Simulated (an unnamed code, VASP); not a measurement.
**One calculation of Ga2BAs3, two programs**

```xyz
12
Lattice="-0.0004 0.0007 -6.2523 0.0006 6.6281 -0.0002 5.7321 -3.3134 0.0005" Properties=species:S:1:pos:R:3 pbc="T T T"
Ga    1.8456    4.4099   -0.0250
Ga    3.8870   -1.0947   -3.1510
Ga    3.8872    1.0958   -0.0251
Ga    1.8454    2.2189   -3.1512
B     0.0005    5.6419   -3.1091
B    -0.0006    0.9872   -6.2351
As    4.0256    1.2787   -2.4767
As    1.7076    4.5923   -2.4768
As    0.0003    0.9076   -2.1364
As    4.0245   -1.2768   -5.6026
As    1.7064    2.0369   -5.6030
As   -0.0003    5.7214   -5.2628
```

Change from the starting cell: cell x1, atoms moved at random (sigma 0.05 Å) and cell strained at random (1.5 %), then relaxed without symmetry.

Alike in both runs: functional PBE; k mesh 2 × 2 × 2; occupations gaussian, width 0.1 eV; no spin polarisation.

The unnamed code relaxed the structure, and its values are those at the end. VASP's run is a single point on that final structure, the one shown.

|  | VASP | unnamed code |
| --- | --- | --- |
| version | VASP 6.6.1 | unnamed code |
| potentials or method | VASP PAW PBE potentials, release 64 (Ga_d, B, As) | scalar-relativistic, plane waves, PAW |
| plane-wave cutoff (eV) | 520 | 420 |
| valence electrons in the cell | 88 | 148 |

The unnamed code gave:

* gap on the k mesh at the Fermi level (eV): 0.67
* least direct gap on the mesh (eV): 0.67
* pressure (GPa): 0.0
* rms of the force components (eV/Å): 0.004

Problem. What did VASP give for the same quantities?

Solution. gap on the k mesh at the Fermi level (eV): 0.67; least direct gap on the mesh (eV): 0.67; pressure (GPa): 0.3; rms of the force components (eV/Å): 0.007.

VASP's potentials hold 88 valence electrons a cell and the unnamed code's 148, so a difference there can come from the potentials and not from the codes.

The k mesh is coarse, so the values compare programs but aren't converged.

How long it took:

|  | unnamed code | VASP |
| --- | --- | --- |
| wall time | 65 s | not given |
| run on | 1 thread | 1 core |
| processor | Intel Xeon Platinum 8259CL (Skylake/Cascade Lake) | Intel Xeon Platinum 8375C (Ice Lake) |
| launch command | `dft run input.yaml --threads 1 --pin off --max-ram 2560MiB --backend cpu --events-out ev --progress --plain --runs-dir out` | `mpirun -np 1 vasp_std > vasp.out` |

Each run was timed once on a shared host, so it is rough. The unnamed code's time covers its whole relaxation, of 5 steps. The unnamed code was a development build.
